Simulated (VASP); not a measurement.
## Se: single point with LDA

The system is Se.

```
Se
1.0
     2.57521    0.00000    0.00000
     0.00000    2.57521    0.00000
     0.00000    0.00000    3.34777
Se
1
Direct
  0.00000 0.00000 0.00000
```

This cell differs from its parent crystal: ratio of the length along z to the lengths across it x 1.3, volume and fractional coordinates fixed.

| Item | Value |
| --- | --- |
| Program | VASP 6.6.1 |
| Task | single point |
| Functional | LDA |
| Potentials or basis | VASP PAW LDA potentials, release 64 (Se) |
| Cutoff | 520 eV |
| k mesh | 18 × 18 × 18 |
| Occupations | gaussian, width 0.15 eV |
| Spin | no spin polarisation |
| Dipole correction | no |
| Further INCAR settings | ALGO = Normal; EDIFF = 1e-07; NBANDS = 9 |

```yaml
Pressure: 3.4 GPa
Band_gap_on_the_k_mesh: zero (bands 3 and 4 overlap by 6.59 eV)
```

Stress tensor (GPa, compression positive):
```
 5.97  0.00  0.00
 0.00  5.97  0.00
 0.00  0.00 -1.75
```

Levels at points of the mesh, in eV from the Fermi level:
| k point | band 1 | band 2 | band 3 | band 4 | band 5 | band 6 |
| --- | --- | --- | --- | --- | --- | --- |
| (0.00, 0.00, 0.00) | -16.60 | -2.12 | 3.79 | 3.79 | 4.31 | 9.29 |
| (0.50, 0.00, 0.00) | -13.25 | -7.74 | 0.45 | 6.03 | 8.80 | 9.23 |
| (0.50, 0.50, 0.00) | -9.70 | -5.03 | -5.03 | 2.81 | 3.08 | 12.61 |
| (0.00, 0.00, 0.50) | -15.95 | -6.33 | 4.20 | 4.20 | 9.97 | 12.80 |
| (0.50, 0.00, 0.50) | -12.63 | -7.09 | -3.15 | 3.14 | 6.37 | 14.88 |
| (0.50, 0.50, 0.50) | -9.05 | -4.51 | -4.51 | -0.30 | 4.28 | 7.27 |

It took 41 s on 1 thread of Intel(R) Xeon(R) Platinum 8488C (Sapphire Rapids), on a shared host, peak memory 0.21 GiB.

Caveat: the stress differs along the axes, from -2 to 6 GPa.
